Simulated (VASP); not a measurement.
A run of VASP 6.6.1 is set up as follows.

INCAR

```
SYSTEM = TiSn2Te4
PREC = Accurate ; ENCUT = 500
EDIFF = 1E-6 ; ISMEAR = 0
SIGMA = 0.2 ; LREAL = .FALSE.
LASPH = .TRUE. ; NELM = 120
ALGO = Normal ; ISIF = 2
LWAVE = .FALSE. ; LCHARG = .TRUE.
GGA = PE ; LELF = .TRUE.
LVHAR = .TRUE. ; NBANDS = 41
GGA_COMPAT = .FALSE.
```

The input KPOINTS:

```
regular mesh
0
G
  3 3 3
  0 0 0
```

POSCAR

```
TiSn2Te4
1.0
   -3.6666291221      3.6666291221      4.6704855050
    3.6666291221     -3.6666291221      4.6704855050
    3.6666291221      3.6666291221     -4.6704855050
Ti Sn Te
1 2 4
Direct
    0.5000000000      0.5000000000      0.0000000000
    0.8007602306      0.8007602306      0.0000000000
    0.1992397694      0.1992397694      0.0000000000
    0.7600678783      0.7600678783      0.5201357566
    0.2399321217      0.2399321217      0.4798642434
    0.7600678783      0.2399321217      0.0000000000
    0.2399321217      0.7600678783      0.0000000000
```

Potentials or basis: VASP PAW PBE potentials, release 64 (Ti_sv, Sn_d, Te).

Command:

```bash
$ cat potpaw_PBE.64/Ti_sv/POTCAR potpaw_PBE.64/Sn_d/POTCAR potpaw_PBE.64/Te/POTCAR > POTCAR
$ mpirun -np 1 vasp_std > vasp.out
```

Q: Predict the largest force.

A: 0.014 eV/Å.

Q: Estimate the band gap on the k mesh.

A: Zero (bands 32 and 33 overlap by 0.54 eV).

Q: Estimate the pressure.

A: 0.0 GPa.

Forces on the atoms (eV/Å):
```
Ti   0.000  0.000  0.000
Sn   0.000  0.000  0.014
Sn   0.000  0.000 -0.014
Te  -0.009 -0.009  0.000
Te   0.009  0.009  0.000
Te   0.009 -0.009  0.000
Te  -0.009  0.009  0.000
```

Caveat: the k points lie up to 0.36 Å⁻¹ apart, too coarse for converged energies and pressures of a metal; spin-orbit coupling is left out, which moves the levels of the heavy elements.

Run time: the PBE single point behind this (7 atoms in its input) took 2.4 min of wall time on one MPI rank of Intel Xeon 8481C. The host was shared, so the time is rough.
